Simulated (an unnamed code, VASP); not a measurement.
**RbCl in VASP and in the unnamed code**

INCAR

```
SYSTEM = RbCl
ALGO = Normal
EDIFF = 1E-6
ENCUT = 500
GGA = RE
GGA_COMPAT = .FALSE.
ISIF = 2
ISMEAR = 0
ISPIN = 2
IVDW = 13
LASPH = .TRUE.
LCHARG = .FALSE.
LORBIT = 11
LREAL = .FALSE.
LWAVE = .FALSE.
MAGMOM = 0.5 0
NBANDS = 19
NELM = 200
PREC = Accurate
SIGMA = 0.02
```

The input KPOINTS:

```
k-points
0
G
  4 4 4
  0 0 0
```

POSCAR

```
RbCl
1.0
    0.0000000000      3.2740000000      3.2740000000
    3.2740000000      0.0000000000      3.2740000000
    3.2740000000      3.2740000000      0.0000000000
Rb Cl
1 1
Direct
    0.0000000000      0.0000000000      0.0000000000
    0.5000000000      0.5000000000      0.5000000000
```

File input.yaml:

```yaml
crystal:
  lattice:
    - [0.0, 3.274, 3.274]
    - [3.274, 0.0, 3.274]
    - [3.274, 3.274, 0.0]
  atoms:
    - { symbol: Rb, position: [0.0, 0.0, 0.0], spin: 0.5 }
    - { symbol: Cl, position: [0.5, 0.5, 0.5] }
hamiltonian:
  xc: revpbe
  pseudopotentials: { kind: paw }
  dispersion: d4
magnetization:
  spin_polarized: true
kpoints:
  mp_grid: { grid: [4, 4, 4] }
scf:
  occupations: { method: gaussian, width: 0.02 }
  n_extra_bands: 32
output:
  forces: true
  stress: true
  eigenvalues: true
  bader: true
  populations: intrinsic
```

Alike in both runs: functional revPBE; dispersion D4; k mesh 4 × 4 × 4; occupations gaussian, width 0.02 eV; collinear spin.

|  | VASP | unnamed code |
| --- | --- | --- |
| version | VASP 6.6.1 | unnamed code |
| potentials or method | VASP PAW PBE potentials, release 64 (Rb_sv, Cl) | unnamed-code PAW |
| plane-wave cutoff (eV) | 500 | 420 |
| valence electrons in the cell | 16 | 16 |
| task | single point | atomic charges |

```csv
,VASP,unnamed code,unnamed code less VASP
gap on the k mesh at the Fermi level (eV),5.36,5.36,+0.005
least direct gap on the mesh (eV),5.36,5.36,+0.005
pressure (GPa),1.5,1.5,0.00
net moment per atom (μB),0.00,0.00,0.000
```

VASP's potentials were made for PBE, not for revPBE.

How long it took:

|  | VASP | unnamed code |
| --- | --- | --- |
| wall time | not given | 10 s |
| run on | 1 core | 1 thread |
| processor | AMD EPYC 7R13 | Arm Neoverse V2 |
| launch command | `mpirun -np 1 vasp_std > vasp.out` | `dft run input.yaml --threads 1 --pin off --max-ram 2560MiB --backend cpu --events-out ev --progress --plain --runs-dir out` |

Each time is that of a single run on a host shared with other jobs, which can slow it. A time includes anything else that the run computed. The unnamed code was a development build.
